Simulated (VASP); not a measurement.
# MnO (I4mm) in VASP: single point with PBEsol

Aim: the single point of MnO with PBEsol.

Everything below comes from runs of VASP 6.6.1. Logs are shortened: lines on timing, memory, paths and dates and some standing lists are left out, and cuts for length are marked.

### Step 1. The cell of the first run

It takes space group I4mm (No. 107, tetragonal). The conventional cell has a = 3.142 Å, b = 3.142 Å, c = 4.444 Å, α = 90.00°, β = 90.00°, γ = 90.00°. Mn (site symmetry 4mm) has 1 O at 1.62 Å within 2.2 Å. Within 2.2 Å of O (site symmetry 4mm) lie 1 Mn at 1.62 Å.

### Step 2. Single point, PBEsol, collinear spin, ferromagnetic start (atom 2 (O) moved by (-0.600, +0.000) A along y and z)

Contents of INCAR:

```
ALGO = Normal ; EDIFF = 1E-6
ENCUT = 520 ; GGA = PS
ISIF = 2 ; ISMEAR = 0
ISPIN = 2 ; LASPH = True
LCHARG = False ; LMAXMIX = 4
LORBIT = 11 ; LREAL = False
LWAVE = False ; MAGMOM = 4.41 0.25
NBANDS = 20 ; NELM = 150
PREC = Accurate ; SIGMA = 0.15
```

Contents of KPOINTS:

```
k-points
0
Gamma
  18 18 18
```

Contents of POSCAR:

```
MnO
1.0
    0.0000000000      2.2220000000      2.2220000000
    2.2220000000      0.0000000000      2.2220000000
    2.2220000000      2.2220000000      0.0000000000
Mn O
1 1
Direct
    0.0000000000      0.0000000000      0.0000000000
    0.3649864986      0.6350135014      0.3649864986
```

Potentials or basis: VASP PAW PBE potentials, release 64 (Mn_pv, O).

Started as:

```sh
$ cat potpaw_PBE.64/Mn_pv/POTCAR potpaw_PBE.64/O/POTCAR > POTCAR
$ mpirun -np 1 vasp_std > vasp.out
```

OUTCAR:

```text
EDIFF = 1E-6
   ENCUT = 520
   GGA = PS
   ISIF = 2
   ISMEAR = 0
   ISPIN = 2
   LASPH = True
   LORBIT = 11
   LREAL = False
   NELM = 150
   PREC = Accurate

 ion  position               nearest neighbor table
   1  0.000  0.000  0.000-   2 1.62   2 2.30   2 2.30   2 2.30   2 2.30
   2  0.365  0.635  0.365-   1 1.62   1 2.30   1 2.30   1 2.30   1 2.30

  LATTYP: Found a face centered cubic cell.
 ALAT       =     4.4440000000

  Lattice vectors:

 A1 = (   0.0000000000,   2.2220000000,   2.2220000000)
 A2 = (   2.2220000000,   0.0000000000,   2.2220000000)
 A3 = (   2.2220000000,   2.2220000000,   0.0000000000)

Analysis of symmetry for initial positions (statically):
=====================================================================
 Subroutine PRICEL returns:
 Original cell was already a primitive cell.

 Routine SETGRP: Setting up the symmetry group for a
 face centered cubic supercell.

 Subroutine GETGRP returns: Found  8 space group operations
 (whereof  8 operations were pure point group operations)
 out of a pool of 48 trial point group operations.

The static configuration has the point symmetry C_4v.

Analysis of symmetry for dynamics (positions and initial velocities):
=====================================================================
 Subroutine PRICEL returns:
 Original cell was already a primitive cell.

 Routine SETGRP: Setting up the symmetry group for a
 face centered cubic supercell.

 Subroutine GETGRP returns: Found  8 space group operations
 (whereof  8 operations were pure point group operations)
 out of a pool of 48 trial point group operations.

The dynamic configuration has the point symmetry C_4v.

Analysis of structural, dynamic, and magnetic symmetry:
=====================================================================
 Subroutine PRICEL returns:
 Original cell was already a primitive cell.

 Routine SETGRP: Setting up the symmetry group for a
 face centered cubic supercell.

 Subroutine GETGRP returns: Found  8 space group operations
 (whereof  8 operations were pure point group operations)
 out of a pool of 48 trial point group operations.

The overall configuration has the point symmetry C_4v.

 Subroutine INISYM returns: Found  8 space group operations
 (whereof  8 operations are pure point group operations),
 and found     1 'primitive' translations

----------------------------------------------------------------------------------------

                                     Primitive cell

  volume of cell :      21.9413

  direct lattice vectors                    reciprocal lattice vectors
     0.000000000  2.222000000  2.222000000    -0.225022502  0.225022502  0.225022502
     2.222000000  0.000000000  2.222000000     0.225022502 -0.225022502  0.225022502
     2.222000000  2.222000000  0.000000000     0.225022502  0.225022502 -0.225022502

  length of vectors
     3.142382536  3.142382536  3.142382536     0.389750407  0.389750407  0.389750407

  position of ions in fractional coordinates (direct lattice)
     0.000000000  0.000000000  0.000000000
     0.364986499  0.635013501  0.364986499

  ion indices of the primitive-cell ions
   primitive index   ion index
                 1           1
                 2           2

----------------------------------------------------------------------------------------

 KPOINTS: k-points

Automatic generation of k-mesh.
 Grid dimensions read from file:
 generate k-points for:   18   18   18

 Generating k-lattice:

  Cartesian coordinates                     Fractional coordinates (reciprocal lattice)
    -0.012501250  0.012501250  0.012501250     0.055555556  0.000000000  0.000000000
     0.012501250 -0.012501250  0.012501250     0.000000000  0.055555556  0.000000000
     0.012501250  0.012501250 -0.012501250     0.000000000  0.000000000  0.055555556

  Length of vectors
     0.021652800  0.021652800  0.021652800

  Shift w.r.t. Gamma in fractional coordinates (k-lattice)
     0.000000000  0.000000000  0.000000000

 Subroutine IBZKPT returns following result:
 ===========================================

 Found    480 irreducible k-points:

 Following reciprocal coordinates:
            Coordinates               Weight
  0.000000  0.000000  0.000000      1.000000
  0.055556  0.000000  0.000000      8.000000
  0.111111  0.000000  0.000000      8.000000
  0.166667  0.000000  0.000000      8.000000
  0.222222  0.000000  0.000000      8.000000
  0.277778  0.000000  0.000000      8.000000
[... 16 lines left out ...]
  0.388889  0.055556  0.000000     16.000000
  0.055556  0.000000  0.388889      8.000000
 [... further k-points ...]
   k-points           NKPTS =    480   k-points in BZ     NKDIM =    480   number of bands    NBANDS=     20
   number of dos      NEDOS =    301   number of ions     NIONS =      2
   total plane-waves  NPLWV =  13824
   dimension x,y,z NGX =    24 NGY =   24 NGZ =   24
   dimension x,y,z NGXF=    48 NGYF=   48 NGZF=   48
   ions per type =               1   1
   NGX,Y,Z   is equivalent  to a cutoff of  12.70, 12.70, 12.70 a.u.
   NGXF,Y,Z  is equivalent  to a cutoff of  25.39, 25.39, 25.39 a.u.
 SYSTEM =  unknown system
   PREC   = accura    normal or accurate (medium, high low for compatibility)
   ISTART =      0    job   : 0-new  1-cont  2-samecut
   ICHARG =      2    charge: 1-file 2-atom 10-const
   ISPIN  =      2    spin polarized calculation?
   LNONCOLLINEAR =      F non collinear calculations
   LSORBIT =      F    spin-orbit coupling
   LASPH  =      T    aspherical Exc in radial PAW
   ENCUT  =  520.0 eV  38.22 Ry    6.18 a.u.   5.84  5.84  5.84*2*pi/ulx,y,z
   NELM   =    150;   NELMIN=  2; NELMDL= -5     # of ELM steps
   EDIFF  = 0.1E-05   stopping-criterion for ELM
   LREAL  =      F    real-space projection
   EDIFFG = 0.1E-04   stopping-criterion for IOM
   NSW    =      0    number of steps for IOM
   IBRION =     -1    ionic relax: 0-MD 1-quasi-New 2-CG
   NFREE  =      0    steps in history (QN), initial steepest desc. (CG)
   ISIF   =      2    stress and relaxation
   ISYM   =      2    0-nonsym 1-usesym 2-fastsym
   POTIM  = 0.5000    time-step for ionic-motion
   TEBEG  =    0.0;   TEEND  =   0.0 temperature during run
   PSTRESS=    0.0 pullay stress
   NELECT =      19.0000    total number of electrons
   NUPDOWN=      -1.0000    fix difference up-down
   EMIN   =  10.00;   EMAX   =-10.00  energy-range for DOS
   EFERMI =   0.00;   METHOD = LEGACY
   ISMEAR =     0;   SIGMA  =   0.15  broadening in eV -4-tet -1-fermi 0-gaus
   EFERMI_NEDOS =   21; number of points for ismear=-14 and -15
   IALGO  =     38    algorithm
   IMIX   =      4    mixing-type and parameters
     AMIX     =   0.40;   BMIX     =  1.00
     AMIX_MAG =   1.60;   BMIX_MAG =  1.00
  volume/ion in A,a.u.               =      10.97        74.03
  Fermi-wavevector in a.u.,A,eV,Ry     =   1.560410  2.948747 33.128533  2.434878
  Thomas-Fermi vector in A             =   2.663626
   LORBIT       =     11    0 simple, 1 ext, 2 COOP (PROOUT), +10 PAW based schemes
   GGA     = PS    functional components
   LHFCALC =     F    Hartree Fock is set to
   AEXX    =    0.0000 exact exchange contribution
   IVDW    =     0    specifies the selected vdW correction
   LEPSILON=     F    determine dielectric tensor
   LRPA    =     F    only Hartree local field effects (RPA)
 spin polarized calculation
 Gauss-broadening in eV      SIGMA  =   0.15
  energy-cutoff  :      520.00
  volume of cell :       21.94
 maximum number of plane-waves:       609
   NGX = 11   NGY = 11   NGZ = 11

 number of electron      18.9999993 magnetization       4.1599315

 Free energy of the ion-electron system (eV)
  ---------------------------------------------------
  ext. energy  EPLUGINS =         0.00000000
  ---------------------------------------------------
  free energy    TOTEN  =       -15.87897376 eV

  energy without entropy =      -15.85785189  energy(sigma->0) =      -15.86841282

 E-fermi :   7.6454     XC(G=0): -12.0450

 val. band max:        7.6408317663   @ k =   0.0556   0.5000   0.1667
 cond. band min:       7.6456635761   @ k =  -0.3889   0.1667   0.0556
 fundamental gap:      0.0048318097
 Fermi energy:         7.6454019308

 spin component 1

 k-point     1 :       0.0000    0.0000    0.0000
  band No.  band energies     occupation
      1     -42.7674      1.00000
      2     -42.4771      1.00000
      3     -42.4771      1.00000
      4     -13.4429      1.00000
      5       0.5264      1.00000
      6       1.2918      1.00000
[... 12 lines left out ...]
     19      27.2552      0.00000
     20      28.1678      0.00000

 k-point     2 :       0.0556    0.0000    0.0000
  band No.  band energies     occupation
      1     -42.7685      1.00000
      2     -42.4785      1.00000
      3     -42.4774      1.00000
      4     -13.4193      1.00000
      5       0.4622      1.00000
      6       1.2830      1.00000
[... 12 lines left out ...]
     19      26.9439      0.00000
     20      27.8421      0.00000

 k-point     3 :       0.1111    0.0000    0.0000
  band No.  band energies     occupation
      1     -42.7716      1.00000
      2     -42.4826      1.00000
      3     -42.4783      1.00000
      4     -13.3518      1.00000
      5       0.2847      1.00000
      6       1.2523      1.00000
[... 12 lines left out ...]
     19      26.6664      0.00000
     20      27.8772      0.00000

 k-point     4 :       0.1667    0.0000    0.0000
  band No.  band energies     occupation
      1     -42.7764      1.00000
      2     -42.4887      1.00000
      3     -42.4797      1.00000
      4     -13.2470      1.00000
      5       0.0289      1.00000
      6       1.1927      1.00000
[... 429 lines left out ...]
 k-point    23 :       0.3889    0.0556    0.0000
  band No.  band energies     occupation
      1     -42.7987      1.00000
      2     -42.5156      1.00000
      3     -42.4866      1.00000
      4     -12.7496      1.00000
      5      -0.9580      1.00000
      6       0.8325      1.00000
[... 12 lines left out ...]
     19      27.6298      0.00000
     20      31.1308      0.00000

 k-point    24 :       0.0556    0.0000    0.3889
  band No.  band energies     occupation
      1     -42.8026      1.00000
      2     -42.5121      1.00000
      3     -42.4873      1.00000
      4     -12.7422      1.00000
      5      -0.9409      1.00000
      6       0.7363      1.00000
[... 12 lines left out ...]
     19      28.3293      0.00000
     20      31.5880      0.00000

 [... further k-points ...]

 spin component 2

 k-point     1 :       0.0000    0.0000    0.0000
  band No.  band energies     occupation
      1     -39.1411      1.00000
      2     -38.4349      1.00000
      3     -38.4349      1.00000
      4     -12.9455      1.00000
      5       1.5750      1.00000
      6       2.4762      1.00000
[... 12 lines left out ...]
     19      29.0003      0.00000
     20      29.0451      0.00000

 k-point     2 :       0.0556    0.0000    0.0000
  band No.  band energies     occupation
      1     -39.1424      1.00000
      2     -38.4367      1.00000
      3     -38.4353      1.00000
      4     -12.9221      1.00000
      5       1.5113      1.00000
      6       2.4414      1.00000
[... 12 lines left out ...]
     19      28.6238      0.00000
     20      29.2056      0.00000

 k-point     3 :       0.1111    0.0000    0.0000
  band No.  band energies     occupation
      1     -39.1462      1.00000
      2     -38.4416      1.00000
      3     -38.4364      1.00000
      4     -12.8554      1.00000
      5       1.3266      1.00000
      6       2.3532      1.00000
[... 12 lines left out ...]
     19      28.0506      0.00000
     20      29.3798      0.00000

 k-point     4 :       0.1667    0.0000    0.0000
  band No.  band energies     occupation
      1     -39.1521      1.00000
      2     -38.4492      1.00000
      3     -38.4381      1.00000
      4     -12.7519      1.00000
      5       1.0465      1.00000
      6       2.2393      1.00000
[... 429 lines left out ...]
 k-point    23 :       0.3889    0.0556    0.0000
  band No.  band energies     occupation
      1     -39.1782      1.00000
      2     -38.4834      1.00000
      3     -38.4464      1.00000
      4     -12.2620      1.00000
      5      -0.0687      1.00000
      6       1.8244      1.00000
[... 12 lines left out ...]
     19      28.8077      0.00000
     20      32.1554      0.00000

 k-point    24 :       0.0556    0.0000    0.3889
  band No.  band energies     occupation
      1     -39.1830      1.00000
      2     -38.4791      1.00000
      3     -38.4472      1.00000
      4     -12.2538      1.00000
      5      -0.0612      1.00000
      6       1.7604      1.00000
[... 12 lines left out ...]
     19      29.7325      0.00000
     20      32.5948      0.00000

 [... further k-points ...]

------------------------ aborting loop because EDIFF is reached ----------------------------------------

  FORCE on cell =-STRESS in cart. coord.  units (eV):
  Direction    XX          YY          ZZ          XY          YZ          ZX
  --------------------------------------------------------------------------------------
  -------------------------------------------------------------------------------------
  Total       -1.0137281     11.2467747     -1.0137281      0.0000000      0.0000000     -0.0000000
  in kB      -74.0235511    821.2519615    -74.0235511      0.0000000      0.0000000     -0.0000000
  external PRESSURE =     224.4016198 kB  Pullay stress =       0.0000000 kB

 VOLUME and BASIS-vectors are now :
 -----------------------------------------------------------------------------
  energy-cutoff  :      520.00
  volume of cell :       21.94
      direct lattice vectors                 reciprocal lattice vectors
     0.000000000  2.222000000  2.222000000    -0.225022502  0.225022502  0.225022502
     2.222000000  0.000000000  2.222000000     0.225022502 -0.225022502  0.225022502
     2.222000000  2.222000000  0.000000000     0.225022502  0.225022502 -0.225022502

 POSITION                                       TOTAL-FORCE (eV/Angst)
 -----------------------------------------------------------------------------------
      0.00000      0.00000      0.00000         0.000000     -7.058341      0.000000
      2.22200      1.62200      2.22200         0.000000      7.058341      0.000000
 -----------------------------------------------------------------------------------
    total drift:                                0.000002     -0.000204      0.000002

  FREE ENERGIE OF THE ION-ELECTRON SYSTEM (eV)
  ---------------------------------------------------
  free  energy   TOTEN  =       -15.8789737596 eV

  energy  without entropy=      -15.8578518856  energy(sigma->0) =      -15.86841282

 total charge

# of ion       s       p       d       tot
------------------------------------------
    1        0.287   6.291   5.183  11.761
    2        1.576   3.453   0.000   5.029
--------------------------------------------------
tot          1.863   9.745   5.183  16.790

 magnetization (x)

# of ion       s       p       d       tot
------------------------------------------
    1        0.048   0.045   3.603   3.695
    2        0.026   0.168   0.000   0.194
--------------------------------------------------
tot          0.074   0.212   3.603   3.889
```

It took 5.3 min on 1 thread of Intel Xeon 8481C, shared host; peak memory 0.4 GiB.

Results:

```yaml
Free_energy: -15.8790 eV
Pressure: 22.4 GPa
Largest_force: 7.058 eV/Å
Net_moment: 4.16 μB per cell
Site_moments: Mn +3.69; O +0.19 μB
Valence_electrons_inside_the_program's_atomic_spheres: Mn 11.76; O 5.03
```

Forces on the atoms (eV/Å):
```
Mn   0.000 -7.058  0.000
O    0.000  7.058  0.000
```

Levels at points of the mesh, in eV from the Fermi level:
Spin up:
```csv
k point,band 8,band 9,band 10,band 11,band 12,band 13,band 14,band 15,band 16,band 17
"(0.00, 0.00, 0.00)",-3.07,-2.66,-1.27,-1.03,-1.03,1.01,12.82,14.79,14.79,16.75
"(0.50, 0.00, 0.00)",-2.61,-2.30,-1.70,-0.53,-0.15,4.41,6.37,12.08,13.43,16.92
"(0.50, 0.50, 0.00)",-2.22,-2.17,-1.89,-1.44,-0.54,4.21,7.27,8.07,14.27,16.42
"(0.50, 0.00, 0.50)",-4.19,-2.83,-2.18,-2.04,-2.04,3.85,10.03,10.15,13.40,13.40
```
Spin down:
```
           k point  band 5  band 6  band 7  band 8  band 9  band 10
(0.00, 0.00, 0.00)   -6.07   -5.17   -5.17   -0.07    0.29     1.08
(0.50, 0.00, 0.00)   -8.02   -5.95   -5.48    0.64    1.48     1.50
(0.50, 0.50, 0.00)   -7.03   -6.39   -5.84    1.02    1.11     1.57
(0.50, 0.00, 0.50)   -6.72   -5.09   -5.09   -1.34   -0.32     1.69
```

Caveat: the cell differs from its parent crystal (atom 2 (O) moved by (-0.600, +0.000) A along y and z); the stress differs along the axes, from -7 to 82 GPa; the PAW data sets were made with another functional, which shifts forces and pressure a little; a cell with one magnetic atom can't hold antiferromagnetic order, which such compounds often take; semilocal functionals often make such compounds metallic where correlation or magnetic order opens a gap, which also shifts bond lengths.
